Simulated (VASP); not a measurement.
# CdS (P6_3mc) in VASP: single point with LDA

Aim: the single point of CdS with LDA.

Everything below comes from runs of VASP 6.6.1. Logs are shortened: lines on timing, memory, paths and dates and some standing lists are left out, and cuts for length are marked.

## 1. The cell of the first run

It takes space group P6_3mc (No. 186, hexagonal). Conventional cell: a = 4.165 Å, b = 4.165 Å, c = 6.766 Å, α = 90.00°, β = 90.00°, γ = 120.00°. Cd (site symmetry 3m) has 4 S at 2.54 to 2.55 Å within 3.4 Å. Within 3.4 Å of S (site symmetry 3m) lie 4 Cd at 2.54 to 2.55 Å.

## 2. Single point, LDA

File INCAR:

```
  PREC = Accurate
  ENCUT = 500
  EDIFF = 1E-6
  ISMEAR = 0
  SIGMA = 0.01
  LREAL = False
  LASPH = True
  NELM = 120
  ALGO = Normal
  ISIF = 2
  LWAVE = False
  LCHARG = False
  GGA = CA
  NBANDS = 26
  GGA_COMPAT = False
```

File KPOINTS:

```
regular mesh
0
Gamma
  6 6 2
```

File POSCAR:

```
CdS
1.0
    4.1646012805      0.0000000000      0.0000000000
   -2.0823006403      3.6066505056      0.0000000000
    0.0000000000      0.0000000000      6.7660104844
Cd S
2 2
Direct
    0.3333333333      0.6666666667     -0.0009631161
    0.6666666667      0.3333333333      0.4990368839
    0.3333333333      0.6666666667      0.3759631161
    0.6666666667      0.3333333333      0.8759631161
```

Potentials or basis: VASP PAW LDA potentials, release 64 (Cd, S).

Command:

```bash
cat potpaw_LDA.64/Cd/POTCAR potpaw_LDA.64/S/POTCAR > POTCAR
mpirun -np 1 vasp_std > vasp.out
```

OUTCAR:

```text
PREC = Accurate
   ENCUT = 500
   EDIFF = 1E-6
   ISMEAR = 0
   LREAL = False
   LASPH = True
   NELM = 120
   ISIF = 2
   GGA = CA

 ion  position               nearest neighbor table
   1  0.333  0.667  0.999-   4 2.54   4 2.54   4 2.54   3 2.55
   2  0.667  0.333  0.499-   3 2.54   3 2.54   3 2.54   4 2.55
   3  0.333  0.667  0.376-   2 2.54   2 2.54   2 2.54   1 2.55
   4  0.667  0.333  0.876-   1 2.54   1 2.54   1 2.54   2 2.55

  LATTYP: Found a hexagonal cell.
 ALAT       =     4.1646012805
 C/A-ratio  =     1.6246478423

  Lattice vectors:

 A1 = (   4.1646012805,   0.0000000000,   0.0000000000)
 A2 = (  -2.0823006403,   3.6066505056,   0.0000000000)
 A3 = (   0.0000000000,   0.0000000000,   6.7660104844)

Analysis of symmetry for initial positions (statically):
=====================================================================
 Subroutine PRICEL returns:
 Original cell was already a primitive cell.

 Routine SETGRP: Setting up the symmetry group for a
 hexagonal supercell.

 Subroutine GETGRP returns: Found 12 space group operations
 (whereof  6 operations were pure point group operations)
 out of a pool of 24 trial point group operations.

The static configuration has the point symmetry C_3v.
 The point group associated with its full space group is C_6v.

Analysis of symmetry for dynamics (positions and initial velocities):
=====================================================================
 Subroutine PRICEL returns:
 Original cell was already a primitive cell.

 Routine SETGRP: Setting up the symmetry group for a
 hexagonal supercell.

 Subroutine GETGRP returns: Found 12 space group operations
 (whereof  6 operations were pure point group operations)
 out of a pool of 24 trial point group operations.

The dynamic configuration has the point symmetry C_3v.
 The point group associated with its full space group is C_6v.

 Subroutine INISYM returns: Found 12 space group operations
 (whereof  6 operations are pure point group operations),
 and found     1 'primitive' translations

----------------------------------------------------------------------------------------

                                     Primitive cell

  volume of cell :     101.6272

  direct lattice vectors                    reciprocal lattice vectors
     4.164601281  0.000000000  0.000000000     0.240119025  0.138632784  0.000000000
    -2.082300640  3.606650506  0.000000000     0.000000000  0.277265568  0.000000000
     0.000000000  0.000000000  6.766010484     0.000000000  0.000000000  0.147797584

  length of vectors
     4.164601281  4.164601281  6.766010484     0.277265568  0.277265568  0.147797584

  position of ions in fractional coordinates (direct lattice)
     0.333333333  0.666666667  0.999036884
     0.666666667  0.333333333  0.499036884
     0.333333333  0.666666667  0.375963116
     0.666666667  0.333333333  0.875963116

  ion indices of the primitive-cell ions
   primitive index   ion index
                 1           1
                 2           2
                 3           3
                 4           4

----------------------------------------------------------------------------------------

 KPOINTS: regular mesh

Automatic generation of k-mesh.
 Grid dimensions read from file:
 generate k-points for:    6    6    2

 Generating k-lattice:

  Cartesian coordinates                     Fractional coordinates (reciprocal lattice)
     0.040019838  0.023105464  0.000000000     0.166666667  0.000000000  0.000000000
     0.000000000  0.046210928  0.000000000     0.000000000  0.166666667  0.000000000
     0.000000000  0.000000000  0.073898792     0.000000000  0.000000000  0.500000000

  Length of vectors
     0.046210928  0.046210928  0.073898792

  Shift w.r.t. Gamma in fractional coordinates (k-lattice)
     0.000000000  0.000000000  0.000000000

 Subroutine IBZKPT returns following result:
 ===========================================

 Found     14 irreducible k-points:

 Following reciprocal coordinates:
            Coordinates               Weight
  0.000000  0.000000  0.000000      1.000000
  0.166667 -0.000000  0.000000      6.000000
  0.333333 -0.000000  0.000000      6.000000
  0.500000 -0.000000  0.000000      3.000000
  0.166667  0.166667  0.000000      6.000000
  0.333333  0.166667  0.000000     12.000000
  0.333333  0.333333  0.000000      2.000000
  0.000000  0.000000  0.500000      1.000000
  0.166667 -0.000000  0.500000      6.000000
  0.333333 -0.000000  0.500000      6.000000
  0.500000 -0.000000  0.500000      3.000000
  0.166667  0.166667  0.500000      6.000000
  0.333333  0.166667  0.500000     12.000000
  0.333333  0.333333  0.500000      2.000000
   k-points           NKPTS =     14   k-points in BZ     NKDIM =     14   number of bands    NBANDS=     26
   number of dos      NEDOS =    301   number of ions     NIONS =      4
   total plane-waves  NPLWV =  45000
   dimension x,y,z NGX =    30 NGY =   30 NGZ =   50
   dimension x,y,z NGXF=    60 NGYF=   60 NGZF=  100
   ions per type =               2   2
   NGX,Y,Z   is equivalent  to a cutoff of  11.98, 11.98, 12.29 a.u.
   NGXF,Y,Z  is equivalent  to a cutoff of  23.95, 23.95, 24.57 a.u.
 SYSTEM =  unknown system
   PREC   = accura    normal or accurate (medium, high low for compatibility)
   ISTART =      0    job   : 0-new  1-cont  2-samecut
   ICHARG =      2    charge: 1-file 2-atom 10-const
   ISPIN  =      1    spin polarized calculation?
   LNONCOLLINEAR =      F non collinear calculations
   LSORBIT =      F    spin-orbit coupling
   LASPH  =      T    aspherical Exc in radial PAW
   ENCUT  =  500.0 eV  36.75 Ry    6.06 a.u.   7.59  7.59 12.34*2*pi/ulx,y,z
   NELM   =    120;   NELMIN=  2; NELMDL= -5     # of ELM steps
   EDIFF  = 0.1E-05   stopping-criterion for ELM
   LREAL  =      F    real-space projection
   EDIFFG = 0.1E-04   stopping-criterion for IOM
   NSW    =      0    number of steps for IOM
   IBRION =     -1    ionic relax: 0-MD 1-quasi-New 2-CG
   NFREE  =      0    steps in history (QN), initial steepest desc. (CG)
   ISIF   =      2    stress and relaxation
   ISYM   =      2    0-nonsym 1-usesym 2-fastsym
   POTIM  = 0.5000    time-step for ionic-motion
   TEBEG  =    0.0;   TEEND  =   0.0 temperature during run
   PSTRESS=    0.0 pullay stress
   NELECT =      36.0000    total number of electrons
   NUPDOWN=      -1.0000    fix difference up-down
   EMIN   =  10.00;   EMAX   =-10.00  energy-range for DOS
   EFERMI =   0.00;   METHOD = LEGACY
   ISMEAR =     0;   SIGMA  =   0.01  broadening in eV -4-tet -1-fermi 0-gaus
   EFERMI_NEDOS =   21; number of points for ismear=-14 and -15
   IALGO  =     38    algorithm
   IMIX   =      4    mixing-type and parameters
     AMIX     =   0.40;   BMIX     =  1.00
     AMIX_MAG =   1.60;   BMIX_MAG =  1.00
  volume/ion in A,a.u.               =      25.41       171.45
  Fermi-wavevector in a.u.,A,eV,Ry     =   1.158348  2.188960 18.255881  1.341769
  Thomas-Fermi vector in A             =   2.294951
   LORBIT       =      0    0 simple, 1 ext, 2 COOP (PROOUT), +10 PAW based schemes
   GGA     = CA    functional components
   LHFCALC =     F    Hartree Fock is set to
   AEXX    =    0.0000 exact exchange contribution
   IVDW    =     0    specifies the selected vdW correction
   LEPSILON=     F    determine dielectric tensor
   LRPA    =     F    only Hartree local field effects (RPA)
 non-spin polarized calculation
 Gauss-broadening in eV      SIGMA  =   0.01
  energy-cutoff  :      500.00
  volume of cell :      101.63
 maximum number of plane-waves:      2610
   NGX = 15   NGY = 15   NGZ = 25

 number of electron      35.9999970 magnetization

 Free energy of the ion-electron system (eV)
  ---------------------------------------------------
  ext. energy  EPLUGINS =         0.00000000
  ---------------------------------------------------
  free energy    TOTEN  =       -14.75692705 eV

  energy without entropy =      -14.75692705  energy(sigma->0) =      -14.75692705

 E-fermi :   1.0181     XC(G=0):  -9.4721

 val. band max:        0.9195098746   @ k =   0.0000   0.0000   0.0000
 cond. band min:       1.8339839621   @ k =   0.0000   0.0000   0.0000
 fundamental gap:      0.9144740876
 Fermi energy:         1.0180789816

 k-point     1 :       0.0000    0.0000    0.0000
  band No.  band energies     occupation
      1     -11.2925      2.00000
      2     -10.8649      2.00000
      3      -6.7513      2.00000
      4      -6.7463      2.00000
      5      -6.7463      2.00000
      6      -6.6671      2.00000
[... 18 lines left out ...]
     25       8.3225      0.00000
     26       8.3225      0.00000

 k-point     2 :       0.1667   -0.0000    0.0000
  band No.  band energies     occupation
      1     -11.1986      2.00000
      2     -10.8246      2.00000
      3      -6.7222      2.00000
      4      -6.7102      2.00000
      5      -6.6764      2.00000
      6      -6.6215      2.00000
[... 18 lines left out ...]
     25       8.2175      0.00000
     26       8.8862      0.00000

 k-point     3 :       0.3333   -0.0000    0.0000
  band No.  band energies     occupation
      1     -10.9956      2.00000
      2     -10.7575      2.00000
      3      -6.6705      2.00000
      4      -6.6552      2.00000
      5      -6.5372      2.00000
      6      -6.5118      2.00000
[... 18 lines left out ...]
     25       9.0401      0.00000
     26       9.4988      0.00000

 k-point     4 :       0.5000   -0.0000    0.0000
  band No.  band energies     occupation
      1     -10.8757      2.00000
      2     -10.7421      2.00000
      3      -6.6557      2.00000
      4      -6.6387      2.00000
      5      -6.4629      2.00000
      6      -6.4628      2.00000
[... 18 lines left out ...]
     25       9.0961      0.00000
     26      10.7070      0.00000

 k-point     5 :       0.1667    0.1667    0.0000
  band No.  band energies     occupation
      1     -11.0493      2.00000
      2     -10.7719      2.00000
      3      -6.6778      2.00000
      4      -6.6663      2.00000
      5      -6.5622      2.00000
      6      -6.5610      2.00000
[... 18 lines left out ...]
     25       8.8051      0.00000
     26       9.3794      0.00000

 k-point     6 :       0.3333    0.1667    0.0000
  band No.  band energies     occupation
      1     -10.8772      2.00000
      2     -10.7426      2.00000
      3      -6.6694      2.00000
      4      -6.6105      2.00000
      5      -6.4843      2.00000
      6      -6.4733      2.00000
[... 18 lines left out ...]
     25       9.1931      0.00000
     26       9.7805      0.00000

 k-point     7 :       0.3333    0.3333    0.0000
  band No.  band energies     occupation
      1     -10.7774      2.00000
      2     -10.7774      2.00000
      3      -6.6861      2.00000
      4      -6.5160      2.00000
      5      -6.5160      2.00000
      6      -6.4580      2.00000
[... 18 lines left out ...]
     25       9.2984      0.00000
     26       9.2984      0.00000

 k-point     8 :       0.0000    0.0000    0.5000
  band No.  band energies     occupation
      1     -11.0747      2.00000
      2     -11.0747      2.00000
      3      -6.7133      2.00000
      4      -6.7133      2.00000
      5      -6.7133      2.00000
      6      -6.7133      2.00000
[... 18 lines left out ...]
     25       7.5669      0.00000
     26       7.5669      0.00000

 k-point     9 :       0.1667   -0.0000    0.5000
  band No.  band energies     occupation
      1     -11.0056      2.00000
      2     -11.0056      2.00000
      3      -6.6744      2.00000
      4      -6.6744      2.00000
      5      -6.6674      2.00000
      6      -6.6674      2.00000
[... 18 lines left out ...]
     25       8.0612      0.00000
     26       8.0612      0.00000

 k-point    10 :       0.3333   -0.0000    0.5000
  band No.  band energies     occupation
      1     -10.8671      2.00000
      2     -10.8671      2.00000
      3      -6.6301      2.00000
      4      -6.6301      2.00000
      5      -6.5822      2.00000
      6      -6.5822      2.00000
[... 18 lines left out ...]
     25       8.8932      0.00000
     26       8.8932      0.00000

 k-point    11 :       0.5000   -0.0000    0.5000
  band No.  band energies     occupation
      1     -10.7983      2.00000
      2     -10.7983      2.00000
      3      -6.6274      2.00000
      4      -6.6274      2.00000
      5      -6.5463      2.00000
      6      -6.5463      2.00000
[... 18 lines left out ...]
     25       9.1496      0.00000
     26       9.1496      0.00000

 k-point    12 :       0.1667    0.1667    0.5000
  band No.  band energies     occupation
      1     -10.9019      2.00000
      2     -10.9019      2.00000
      3      -6.6281      2.00000
      4      -6.6281      2.00000
      5      -6.6031      2.00000
      6      -6.6031      2.00000
[... 18 lines left out ...]
     25       8.7184      0.00000
     26       8.7184      0.00000

 k-point    13 :       0.3333    0.1667    0.5000
  band No.  band energies     occupation
      1     -10.7993      2.00000
      2     -10.7993      2.00000
      3      -6.6022      2.00000
      4      -6.6022      2.00000
      5      -6.5561      2.00000
      6      -6.5561      2.00000
[... 18 lines left out ...]
     25       9.1710      0.00000
     26       9.1710      0.00000

 k-point    14 :       0.3333    0.3333    0.5000
  band No.  band energies     occupation
      1     -10.7663      2.00000
      2     -10.7663      2.00000
      3      -6.5720      2.00000
      4      -6.5720      2.00000
      5      -6.5562      2.00000
      6      -6.5562      2.00000
[... 18 lines left out ...]
     25      10.0553      0.00000
     26      10.0553      0.00000

------------------------ aborting loop because EDIFF is reached ----------------------------------------

  FORCE on cell =-STRESS in cart. coord.  units (eV):
  Direction    XX          YY          ZZ          XY          YZ          ZX
  --------------------------------------------------------------------------------------
  -------------------------------------------------------------------------------------
  Total       -2.1266727     -2.1266727     -2.0848006      0.0000000      0.0000000     -0.0000000
  in kB      -33.5274934    -33.5274934    -32.8673698      0.0000000      0.0000000     -0.0000000
  external PRESSURE =     -33.3074522 kB  Pullay stress =       0.0000000 kB

 VOLUME and BASIS-vectors are now :
 -----------------------------------------------------------------------------
  energy-cutoff  :      500.00
  volume of cell :      101.63
      direct lattice vectors                 reciprocal lattice vectors
     4.164601281  0.000000000  0.000000000     0.240119025  0.138632784  0.000000000
    -2.082300640  3.606650506  0.000000000     0.000000000  0.277265568  0.000000000
     0.000000000  0.000000000  6.766010484     0.000000000  0.000000000  0.147797584

 POSITION                                       TOTAL-FORCE (eV/Angst)
 -----------------------------------------------------------------------------------
     -0.00000      2.40443      6.75949         0.000000      0.000000      0.004064
      2.08230      1.20222      3.37649        -0.000000      0.000000      0.004064
     -0.00000      2.40443      2.54377         0.000000     -0.000000     -0.004064
      2.08230      1.20222      5.92678        -0.000000      0.000000     -0.004064
 -----------------------------------------------------------------------------------
    total drift:                               -0.000000     -0.000000     -0.001773

  FREE ENERGIE OF THE ION-ELECTRON SYSTEM (eV)
  ---------------------------------------------------
  free  energy   TOTEN  =       -14.7569270516 eV

  energy  without entropy=      -14.7569270516  energy(sigma->0) =      -14.75692705
```

Wall time 33 s (1 thread of Intel Xeon 8481C, shared host); peak memory 0.18 GiB.

What came out:

```
Free energy            : -14.7569 eV
Pressure               : -3.3 GPa
Largest force          : 0.004 eV/Å
Band gap on the k mesh : 0.91 eV
```

Forces in eV/Å, atoms in the order of the input:
```
Cd   0.000  0.000  0.004
Cd   0.000  0.000  0.004
S    0.000  0.000 -0.004
S    0.000  0.000 -0.004
```

Levels at points of the mesh, in eV from the valence-band top:
```tsv
k point	band 15	band 16	band 17	band 18	band 19	band 20	band 21	band 22
(0.00, 0.00, 0.00)	-0.75	-0.04	0.00	0.00	0.91	2.53	6.29	6.29
(0.50, 0.00, 0.00)	-2.62	-1.85	-1.28	-0.75	3.49	3.66	4.91	6.14
(0.00, 0.00, 0.50)	-0.39	-0.39	-0.39	-0.39	2.59	2.59	5.95	5.95
(0.50, 0.00, 0.50)	-1.33	-1.33	-1.31	-1.31	3.25	3.25	5.18	5.18
```

Caveat: the k points lie up to 0.46 Å⁻¹ apart.
